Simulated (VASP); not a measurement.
# Au in VASP: vibrations by perturbation theory with LDA

Aim: the vibrations by perturbation theory of Au with LDA.

All numbers are computed with VASP 6.6.1; they aren't measurements. Logs are shortened: lines on timing, memory, paths and dates and some standing lists are left out, and cuts for length are marked.

## 1. The cell of the first run

The typed cell holds 2 atoms: a = 2.854 Å, b = 2.854 Å, c = 4.801 Å, α = 90.00°, β = 90.00°, γ = 120.00°.

This isn't the form of Au at room conditions, which is fcc.

## 2. Vibrations by perturbation theory, LDA (16.93 Å³/atom)

The input, INCAR:

```
SYSTEM = Au
ALGO     = Normal         ! electronic algorithm
EDIFF    = 1E-8           ! SCF threshold, eV
ENCUT    = 520            ! plane-wave cutoff, eV
IBRION   = 8              ! ionic algorithm
ISIF     = 2              ! what is computed and relaxed
ISMEAR   = -1             ! smearing method
LASPH    = .TRUE.         ! aspherical terms in the spheres
LCHARG   = .TRUE.         ! write CHGCAR
LREAL    = .FALSE.        ! projectors in reciprocal space
LWAVE    = .FALSE.        ! write WAVECAR
NBANDS   = 18             ! bands
NELM     = 60             ! most SCF steps
NSW      = 1              ! ionic steps
PREC     = Accurate       ! precision mode
SIGMA    = 0.15           ! smearing width, eV
```

The input, KPOINTS:

```
k-points
0
G
  18 18 10
  0 0 0
```

The input, POSCAR:

```
Au
1.0
    1.4267588077     -2.4714546665      0.0000000000
    1.4267588077      2.4714546665      0.0000000000
    0.0000000000      0.0000000000      4.8005087280
Au
2
Direct
    0.6666433043      0.3333566957      0.2500000000
    0.3333566957      0.6666433043      0.7500000000
```

Potentials or basis: VASP PAW LDA potentials, release 64 (Au).

Run with:

```sh
$ cat potpaw_LDA.64/Au/POTCAR > POTCAR
$ mpirun -np 1 vasp_std > vasp.out
```

OUTCAR:

```text
SYSTEM = Au
   EDIFF = 1E-8
   ENCUT = 520
   IBRION = 8
   ISIF = 2
   ISMEAR = -1
   LASPH = .TRUE.
   LREAL = .FALSE.
   NELM = 60
   NSW = 1
   PREC = Accurate

 ion  position               nearest neighbor table
   1  0.667  0.333  0.250-   2 2.91   2 2.91   2 2.91   2 2.91   2 2.91   2 2.91
   2  0.333  0.667  0.750-   1 2.91   1 2.91   1 2.91   1 2.91   1 2.91   1 2.91

  LATTYP: Found a base centered orthorhombic cell.
 ALAT       =     2.8535176154
 B/A-ratio  =     1.7322161624
 C/A-ratio  =     1.6823126313

  Lattice vectors:

 A1 = (   1.4267588077,  -2.4714546665,   0.0000000000)
 A2 = (   1.4267588077,   2.4714546665,   0.0000000000)
 A3 = (   0.0000000000,   0.0000000000,   4.8005087280)

Analysis of symmetry for initial positions (statically):
=====================================================================
 Subroutine PRICEL returns:
 Original cell was already a primitive cell.

 Routine SETGRP: Setting up the symmetry group for a
 base centered orthorhombic supercell.

 Subroutine GETGRP returns: Found  8 space group operations
 (whereof  4 operations were pure point group operations)
 out of a pool of  8 trial point group operations.

The static configuration has the point symmetry C_2h.
 The point group associated with its full space group is D_2h.

Analysis of symmetry for dynamics (positions and initial velocities):
=====================================================================
 Subroutine PRICEL returns:
 Original cell was already a primitive cell.

 Routine SETGRP: Setting up the symmetry group for a
 base centered orthorhombic supercell.

 Subroutine GETGRP returns: Found  8 space group operations
 (whereof  4 operations were pure point group operations)
 out of a pool of  8 trial point group operations.

The dynamic configuration has the point symmetry C_2h.
 The point group associated with its full space group is D_2h.

 Subroutine INISYM returns: Found  8 space group operations
 (whereof  4 operations are pure point group operations),
[... 673 lines left out ...]
      direct lattice vectors                 reciprocal lattice vectors
     1.426758808 -2.471454667  0.000000000     0.350444656 -0.202310003  0.000000000
     1.426758808  2.471454667  0.000000000     0.350444656  0.202310003  0.000000000
     0.000000000  0.000000000  4.800508728     0.000000000  0.000000000  0.208311255

 POSITION                                       TOTAL-FORCE (eV/Angst)
 -----------------------------------------------------------------------------------
      1.42676     -0.82370      1.20013         0.000000     -0.000055      0.000000
      1.42676      0.82370      3.60038         0.000000      0.000055     -0.000000
 -----------------------------------------------------------------------------------
    total drift:                               -0.000000     -0.000000      0.000000

  FREE ENERGIE OF THE ION-ELECTRON SYSTEM (eV)
  ---------------------------------------------------
  free  energy   TOTEN  =        -8.8917235058 eV

  energy  without entropy=       -8.8447616975  energy(sigma->0) =       -8.86824260

[... ionic steps 2 to 3 ...]

--------------------------------------- Ionic step        4  -------------------------------------------

------------------------ aborting loop because EDIFF is reached ----------------------------------------

--------------------------------------- Ionic step        5  -------------------------------------------

------------------------ aborting loop because EDIFF is reached ----------------------------------------

--------------------------------------- Ionic step        6  -------------------------------------------

 Free energy of the ion-electron system (eV)
  ---------------------------------------------------
  ---------------------------------------------------
  free energy    TOTEN  =        -0.31493890 eV

  energy without entropy =       -0.31493890

------------------------ aborting loop because EDIFF is reached ----------------------------------------

 INTERNAL STRAIN TENSOR  FOR ION    1  DIRECTION 3   (eV/Angst):
 -----------------------------------------------------------------------------
    -0.00755  0.00000  0.00000
     0.00000 -0.00849 -0.01163
     0.00000 -0.01163  0.02508

 INTERNAL STRAIN TENSOR FOR ION    2 for displacements in x,y,z  (eV/Angst):
          X           Y           Z          XY          YZ          ZX
  --------------------------------------------------------------------------------
  x     0.00000     0.00000     0.00000     0.41284     0.00000     0.00000
  y     0.41751    -0.42169     0.00014     0.00000     0.00000     0.00000
  z     0.00000     0.00000     0.00000     0.00000     0.01163     0.00000

 SECOND DERIVATIVES (NOT SYMMETRIZED)
 ------------------------------------
               1X          1Y          1Z          2X          2Y          2Z
  1X    -0.496352    0.000000    0.000000    0.496352    0.000000    0.000000
  1Y     0.000000   -0.498104    0.000000    0.000000    0.498104    0.000000
  1Z     0.000000   -0.000000   -7.428228    0.000000    0.000000    7.428228
  2X     0.496352    0.000000    0.000000   -0.496352    0.000000    0.000000
  2Y     0.000000    0.498104    0.000000    0.000000   -0.498104    0.000000
  2Z     0.000000    0.000000    7.428228    0.000000   -0.000000   -7.428228

 Eigenvectors and eigenvalues of the dynamical matrix
 ----------------------------------------------------

   1 f  =    4.293512 THz    26.976933 2PiTHz  143.216155 cm-1    17.756532 meV
             X         Y         Z           dx          dy          dz
      1.426759 -0.823703  1.200127     0.000000    0.000000    0.707107
      1.426759  0.823703  3.600382     0.000000   -0.000000   -0.707107
[... 21 lines left out ...]
   6 f  =    0.000000 THz     0.000000 2PiTHz    0.000000 cm-1     0.000000 meV
             X         Y         Z           dx          dy          dz
      1.426759 -0.823703  1.200127    -0.707107    0.000000    0.000000
      1.426759  0.823703  3.600382    -0.707107    0.000000    0.000000

--------------------------------------------------------------------------------------------------------

 ELASTIC MODULI CONTR FROM IONIC RELAXATION (kBar)
 Direction    XX          YY          ZZ          XY          YZ          ZX
 --------------------------------------------------------------------------------
 XX         -16.5618     16.7277     -0.0057      0.0000      0.0000      0.0000
 YY          16.7277    -16.8953      0.0058     -0.0000     -0.0000      0.0000
 ZZ          -0.0057      0.0058     -0.0000      0.0000      0.0000      0.0000
 XY           0.0000     -0.0000      0.0000    -16.2508     -0.0000      0.0000
 YZ           0.0000     -0.0000      0.0000     -0.0000     -0.0009      0.0000
 ZX           0.0000      0.0000      0.0000      0.0000      0.0000      0.0000
 --------------------------------------------------------------------------------
```

OSZICAR:

```text
N       E                     dE             d eps       ncg     rms          rms(c)
DAV:   1     0.122532210896E+03    0.12253E+03   -0.11741E+04 19672   0.119E+03
DAV:   2    -0.740627253285E+01   -0.12994E+03   -0.12404E+03 20864   0.263E+02
DAV:   3    -0.954934076343E+01   -0.21431E+01   -0.21302E+01 23040   0.341E+01
DAV:   4    -0.955820270056E+01   -0.88619E-02   -0.88610E-02 21766   0.231E+00
[... 53 lines left out ...]
RMM:   9    -0.314938642633E+00    0.31218E-06   -0.26119E-08 56131   0.127E-04    0.414E-05
RMM:  10    -0.314938799422E+00   -0.15679E-06   -0.27908E-07 56411   0.551E-05    0.193E-05
RMM:  11    -0.314938893563E+00   -0.94141E-07   -0.57604E-07 55459   0.463E-05    0.536E-07
RMM:  12    -0.314938902601E+00   -0.90377E-08   -0.32077E-07 57708   0.226E-05    0.556E-07
RMM:  13    -0.314938899137E+00    0.34639E-08   -0.41843E-08 42187   0.162E-05    0.475E-07
 Linear response finished
```

stdout:

```text
POSCAR found type information on POSCAR Au
 POSCAR found :  1 types and       2 ions
 scaLAPACK will be used
 LDA part: xc-table for (Slater(with rela. corr.)+CA(PZ))
 , standard interpolation
 POSCAR, INCAR and KPOINTS ok, starting setup
 FFT: planning ... GRIDC
 FFT: planning ... GRID_SOFT
 FFT: planning ... GRID
 WAVECAR not read
 entering main loop
 Linear response reoptimize wavefunctions to high precision
 Linear response DOF=           3
 Linear response progress:
 first order change of Fermi-energy   0.36531E-04
 force on displaced ion       1 direction 1 :  -0.496   0.000   0.000
 Linear response progress:
 first order change of Fermi-energy   0.13125E-03
 force on displaced ion       1 direction 2 :   0.000  -0.498   0.000
 Linear response progress:
 first order change of Fermi-energy   0.11051E-03
 force on displaced ion       1 direction 3 :   0.000   0.000  -7.428
 Linear response finished
```

It took 10 min on 1 thread of Intel Xeon 6975P-C (Granite Rapids), shared host; peak memory 1.1 GiB.

Results:

| Quantity | Value |
| --- | --- |
| Highest phonon frequency at Γ | 143 cm⁻¹ |

Phonon frequencies in cm⁻¹ (negative: imaginary):
```
              q point      frequencies
(0.000, 0.000, 0.000)  0 0 0 37 37 143
```

Caveat: the cell stands under pressure or tension, which shifts response properties; spin-orbit coupling is left out, which moves the levels of the heavy elements.
